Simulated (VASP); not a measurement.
# BaY (Fd-3m) in VASP: a series of runs

BaY is run at these levels: PBE; tasks: single point, relaxation of cell and atoms.

Program: VASP 6.6.1. These are calculated values, not measurements. Logs are shortened: lines on timing, memory, paths and dates and some standing lists are left out, and cuts for length are marked.

## (1) The cell of the first run

The structure is cubic, space group Fd-3m (No. 227). Conventional cell: a = 8.211 Å, b = 8.211 Å, c = 8.211 Å, α = 90.00°, β = 90.00°, γ = 90.00°. Ba (site symmetry -43m) has 4 Ba at 3.56 Å and 10 Y at 3.56 to 4.11 Å within 4.7 Å. Within 4.7 Å of Y (site symmetry -43m) lie 10 Ba at 3.56 to 4.11 Å and 4 Y at 3.56 Å.

## (2) Single point, PBE

Input file INCAR:

```
SYSTEM = BaY
ALGO     = Normal         ! electronic algorithm
EDIFF    = 1E-7           ! SCF threshold, eV
ENCUT    = 520            ! plane-wave cutoff, eV
GGA      = PE             ! functional
ISIF     = 2              ! what is computed and relaxed
ISMEAR   = 0              ! smearing method
LASPH    = .True.         ! aspherical terms in the spheres
LCHARG   = .False.        ! write CHGCAR
LREAL    = .False.        ! projectors in reciprocal space
LWAVE    = .False.        ! write WAVECAR
NBANDS   = 29             ! bands
NELM     = 60             ! most SCF steps
PREC     = Accurate       ! precision mode
SIGMA    = 0.1            ! smearing width, eV
```

Input file KPOINTS:

```
k-points
0
Gamma
  4 4 4
  0 0 0
```

Input file POSCAR:

```
BaY
1.0
    0.0000000000      4.1055190176      4.1055190176
    4.1055190176      0.0000000000      4.1055190176
    4.1055190176      4.1055190176      0.0000000000
Ba Y
2 2
Direct
    0.5000000000      0.5000000000      0.5000000000
    0.7500000000      0.7500000000      0.7500000000
    0.0000000000      0.0000000000      0.0000000000
    0.2500000000      0.2500000000      0.2500000000
```

Potentials or basis: VASP PAW PBE potentials, release 64 (Ba_sv, Y_sv).

On the command line:

```
> cat potpaw_PBE.64/Ba_sv/POTCAR potpaw_PBE.64/Y_sv/POTCAR > POTCAR
> mpirun -np 1 vasp_std > vasp.out
```

OUTCAR:

```text
SYSTEM = BaY
   EDIFF = 1E-7
   ENCUT = 520
   GGA = PE
   ISIF = 2
   ISMEAR = 0
   LASPH = .True.
   LREAL = .False.
   NELM = 60
   PREC = Accurate

 ion  position               nearest neighbor table
   1  0.500  0.500  0.500-   2 3.56   4 3.56   4 3.56   4 3.56   4 3.56   2 3.56   2 3.56   2 3.56
                             3 4.11   3 4.11   3 4.11   3 4.11   3 4.11   3 4.11
   2  0.750  0.750  0.750-   1 3.56   3 3.56   1 3.56   1 3.56   1 3.56   3 3.56   3 3.56   3 3.56
                             4 4.11   4 4.11   4 4.11   4 4.11   4 4.11   4 4.11
   3  0.000  0.000  0.000-   2 3.56   4 3.56   2 3.56   2 3.56   2 3.56   4 3.56   4 3.56   4 3.56
                             1 4.11   1 4.11   1 4.11   1 4.11   1 4.11   1 4.11
   4  0.250  0.250  0.250-   1 3.56   3 3.56   3 3.56   3 3.56   3 3.56   1 3.56   1 3.56   1 3.56
                             2 4.11   2 4.11   2 4.11   2 4.11   2 4.11   2 4.11

  LATTYP: Found a face centered cubic cell.
 ALAT       =     8.2110380352

  Lattice vectors:

 A1 = (   0.0000000000,   4.1055190176,   4.1055190176)
 A2 = (   4.1055190176,   0.0000000000,   4.1055190176)
 A3 = (   4.1055190176,   4.1055190176,   0.0000000000)

Analysis of symmetry for initial positions (statically):
=====================================================================
 Subroutine PRICEL returns:
 Original cell was already a primitive cell.

 Routine SETGRP: Setting up the symmetry group for a
 face centered cubic supercell.

 Subroutine GETGRP returns: Found 48 space group operations
 (whereof 24 operations were pure point group operations)
 out of a pool of 48 trial point group operations.

The static configuration has the point symmetry T_d .
 The point group associated with its full space group is O_h .

Analysis of symmetry for dynamics (positions and initial velocities):
=====================================================================
 Subroutine PRICEL returns:
 Original cell was already a primitive cell.

 Routine SETGRP: Setting up the symmetry group for a
 face centered cubic supercell.

 Subroutine GETGRP returns: Found 48 space group operations
 (whereof 24 operations were pure point group operations)
 out of a pool of 48 trial point group operations.

The dynamic configuration has the point symmetry T_d .
 The point group associated with its full space group is O_h .

 Subroutine INISYM returns: Found 48 space group operations
 (whereof 24 operations are pure point group operations),
 and found     1 'primitive' translations

----------------------------------------------------------------------------------------
[... 82 lines left out ...]
   EDIFFG = 0.1E-05   stopping-criterion for IOM
   NSW    =      0    number of steps for IOM
   IBRION =     -1    ionic relax: 0-MD 1-quasi-New 2-CG
   NFREE  =      0    steps in history (QN), initial steepest desc. (CG)
   ISIF   =      2    stress and relaxation
   ISYM   =      2    0-nonsym 1-usesym 2-fastsym
   POTIM  = 0.5000    time-step for ionic-motion
   TEBEG  =    0.0;   TEEND  =   0.0 temperature during run
   PSTRESS=    0.0 pullay stress
   NELECT =      42.0000    total number of electrons
   NUPDOWN=      -1.0000    fix difference up-down
   EMIN   =  10.00;   EMAX   =-10.00  energy-range for DOS
   EFERMI =   0.00;   METHOD = LEGACY
   ISMEAR =     0;   SIGMA  =   0.10  broadening in eV -4-tet -1-fermi 0-gaus
   EFERMI_NEDOS =   21; number of points for ismear=-14 and -15
   IALGO  =     38    algorithm
   IMIX   =      4    mixing-type and parameters
     AMIX     =   0.40;   BMIX     =  1.00
     AMIX_MAG =   1.60;   BMIX_MAG =  1.00
  volume/ion in A,a.u.               =      34.60       233.49
  Fermi-wavevector in a.u.,A,eV,Ry     =   1.100136  2.078956 16.467132  1.210300
  Thomas-Fermi vector in A             =   2.236543
   LORBIT       =      0    0 simple, 1 ext, 2 COOP (PROOUT), +10 PAW based schemes
   GGA     = PE    functional components
   LHFCALC =     F    Hartree Fock is set to
   AEXX    =    0.0000 exact exchange contribution
   IVDW    =     0    specifies the selected vdW correction
   LEPSILON=     F    determine dielectric tensor
   LRPA    =     F    only Hartree local field effects (RPA)
 non-spin polarized calculation
 Gauss-broadening in eV      SIGMA  =   0.10
  energy-cutoff  :      520.00
  volume of cell :      138.40
 maximum number of plane-waves:      3750
 NGX is ok and might be reduce to    48

 number of electron      42.0000000 magnetization

 Free energy of the ion-electron system (eV)
  ---------------------------------------------------
  ext. energy  EPLUGINS =         0.00000000
  ---------------------------------------------------
  free energy    TOTEN  =       -14.85208679 eV

  energy without entropy =      -14.81506396  energy(sigma->0) =      -14.83357537

 E-fermi :   3.6908     XC(G=0):  -9.4189

 val. band max:        3.6767887361   @ k =   0.2500   0.2500   0.0000
 cond. band min:       3.7242872175   @ k =   0.5000   0.0000   0.0000
 fundamental gap:      0.0474984815
 Fermi energy:         3.6908143984

 k-point     1 :       0.0000    0.0000    0.0000
  band No.  band energies     occupation
      1     -39.4150      2.00000
      2     -39.3674      2.00000
      3     -24.4712      2.00000
      4     -24.0917      2.00000
      5     -19.4804      2.00000
      6     -19.4804      2.00000
[... 245 lines left out ...]
     28       4.7828      0.00000
     29       6.4893      0.00000

------------------------ aborting loop because EDIFF is reached ----------------------------------------

  FORCE on cell =-STRESS in cart. coord.  units (eV):
  Direction    XX          YY          ZZ          XY          YZ          ZX
  --------------------------------------------------------------------------------------
  -------------------------------------------------------------------------------------
  Total        5.9510450      5.9510450      5.9510450     -0.0000000      0.0000000     -0.0000000
  in kB       68.8921302     68.8921302     68.8921302     -0.0000000      0.0000000     -0.0000000
  external PRESSURE =      68.8921302 kB  Pullay stress =       0.0000000 kB

 VOLUME and BASIS-vectors are now :
 -----------------------------------------------------------------------------
  energy-cutoff  :      520.00
  volume of cell :      138.40
      direct lattice vectors                 reciprocal lattice vectors
     0.000000000  4.105519018  4.105519018    -0.121787281  0.121787281  0.121787281
     4.105519018  0.000000000  4.105519018     0.121787281 -0.121787281  0.121787281
     4.105519018  4.105519018  0.000000000     0.121787281  0.121787281 -0.121787281

 POSITION                                       TOTAL-FORCE (eV/Angst)
 -----------------------------------------------------------------------------------
      4.10552      4.10552      4.10552         0.000000      0.000000      0.000000
      6.15828      6.15828      6.15828        -0.000000     -0.000000     -0.000000
      0.00000      0.00000      0.00000        -0.000000     -0.000000     -0.000000
      2.05276      2.05276      2.05276         0.000000      0.000000      0.000000
 -----------------------------------------------------------------------------------
    total drift:                               -0.000000     -0.000000     -0.000000

  FREE ENERGIE OF THE ION-ELECTRON SYSTEM (eV)
  ---------------------------------------------------
  free  energy   TOTEN  =       -14.8520867857 eV

  energy  without entropy=      -14.8150639573  energy(sigma->0) =      -14.83357537
```

OSZICAR:

```text
N       E                     dE             d eps       ncg     rms          rms(c)
DAV:   1     0.270458966855E+03    0.27046E+03   -0.20197E+04   464   0.134E+03
DAV:   2     0.450845763285E+01   -0.26595E+03   -0.26036E+03   653   0.294E+02
DAV:   3    -0.154652438537E+02   -0.19974E+02   -0.19086E+02   688   0.591E+01
DAV:   4    -0.164767740515E+02   -0.10115E+01   -0.10066E+01   691   0.110E+01
DAV:   5    -0.164961835754E+02   -0.19410E-01   -0.19404E-01   622   0.144E+00    0.265E+01
DAV:   6    -0.148320388809E+02    0.16641E+01   -0.53531E+00   547   0.625E+00    0.194E+01
DAV:   7    -0.148528819993E+02   -0.20843E-01   -0.13107E+00   657   0.367E+00    0.711E+00
DAV:   8    -0.148555741997E+02   -0.26922E-02   -0.28444E-01   526   0.194E+00    0.104E+00
DAV:   9    -0.148528556138E+02    0.27186E-02   -0.41354E-02   544   0.722E-01    0.462E-01
DAV:  10    -0.148520516588E+02    0.80395E-03   -0.41215E-03   583   0.300E-01    0.254E-01
DAV:  11    -0.148520923715E+02   -0.40713E-04   -0.39766E-04   593   0.843E-02    0.965E-02
DAV:  12    -0.148520860742E+02    0.62973E-05   -0.32674E-05   520   0.308E-02    0.362E-02
DAV:  13    -0.148520868361E+02   -0.76190E-06   -0.53454E-06   672   0.128E-02    0.561E-03
DAV:  14    -0.148520870430E+02   -0.20687E-06   -0.28903E-07   466   0.287E-03    0.158E-03
DAV:  15    -0.148520868505E+02    0.19249E-06   -0.65189E-08   338   0.121E-03    0.429E-04
DAV:  16    -0.148520867857E+02    0.64716E-07   -0.22464E-08   287   0.750E-04
   1 F= -.14852087E+02 E0= -.14833575E+02  d E =-.370228E-01
```

stdout:

```text
POSCAR found type information on POSCAR BaY
 POSCAR found :  2 types and       4 ions
 scaLAPACK will be used
 LDA part: xc-table for (Slater+PW92), standard interpolation
 POSCAR, INCAR and KPOINTS ok, starting setup
 FFT: planning ... GRIDC
 FFT: planning ... GRID_SOFT
 FFT: planning ... GRID
 WAVECAR not read
 entering main loop
```

Run time: 29 s. Hardware: 1 thread of Intel Xeon 6975P-C (Granite Rapids), shared host; peak memory 0.33 GiB.

What came out:

* Free energy: -14.8521 eV
* Pressure: 6.9 GPa
* Band gap on the k mesh: zero (bands 21 and 22 overlap by 0.25 eV)

Caveat: the cell stands under pressure; spin-orbit coupling is left out, which moves the levels of the heavy elements.

[end of part 1 of 2]

The gap in the log of VASP goes by the Fermi energy; the results here count the filled bands.